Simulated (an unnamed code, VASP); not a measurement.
# W: VASP beside the unnamed code

Contents of INCAR:

```
SYSTEM = W
PREC = Accurate
ENCUT = 520
EDIFF = 1E-7
ISMEAR = -1
SIGMA = 0.01
LREAL = .False.
LASPH = .True.
NELM = 60
ALGO = Normal
ISIF = 2
LWAVE = .False.
LCHARG = .False.
NBANDS = 13
```

File KPOINTS:

```
regular mesh
0
Gamma
  14 14 14
  0 0 0
```

The input POSCAR:

```
W
1.0
   -1.5676867250      1.5676867250      1.5676867250
    1.5676867250     -1.5676867250      1.5676867250
    1.5676867250      1.5676867250     -1.5676867250
W
1
Direct
    0.0000000000      0.0000000000      0.0000000000
```

Input for the unnamed code:

```yaml
crystal:
  lattice:
    - [-1.567686725, 1.567686725, 1.567686725]
    - [1.567686725, -1.567686725, 1.567686725]
    - [1.567686725, 1.567686725, -1.567686725]
  atoms:
    - { symbol: W, position: [0.0, 0.0, 0.0] }
hamiltonian:
  xc: lda
  pseudopotentials:
    kind: paw
    paw:
      W: "pseudopotentials/W.paw"
basis:
  ecutwfc: 420
  fft_grid_basis: typed
kpoints:
  mp_grid: { grid: [14, 14, 14], shift: [0, 0, 0] }
magnetization:
  spin_polarized: false
scf:
  occupations: { method: fermi_dirac, width: 0.01 }
  lower_state_search: "off"
output:
  stress: true
```

Alike in both runs: task single point; functional LDA; k mesh 14 × 14 × 14; occupations fermi-dirac, width 0.01 eV; no spin polarisation.

```csv
,VASP,unnamed code
version,VASP 6.6.1,unnamed code
potentials or method,"VASP PAW LDA potentials, release 64 (W_sv), cutoff 520 eV","plane waves (420 eV) with PAW, scalar-relativistic"
valence electrons in the cell,14,14
```

|  | VASP | unnamed code | unnamed code less VASP |
| --- | --- | --- | --- |
| pressure (GPa) | 1.8 | -0.1 | -1.88 |

LDA's correlation is that of Perdew and Zunger in VASP and of Perdew and Wang (1992) in the unnamed code.

Spin-orbit coupling is off throughout.

Time and hardware:

|  | VASP | unnamed code |
| --- | --- | --- |
| wall time | not given | 0.57 s |
| run on | 1 core | 2 threads |
| processor | Intel Xeon 6975P-C (Granite Rapids) | Arm Neoverse V2 |
| launch command | `mpirun -np 1 vasp_std > vasp.out` | `dft run input.yaml --threads 2 --pin off --max-ram 5120MiB --backend cpu --events-out ev --progress --plain --runs-dir out` |

Each run was timed once on a host shared with other jobs, which can slow it. A time includes anything else that the run computed. The unnamed code was a development build. These times show the scale of the cost.
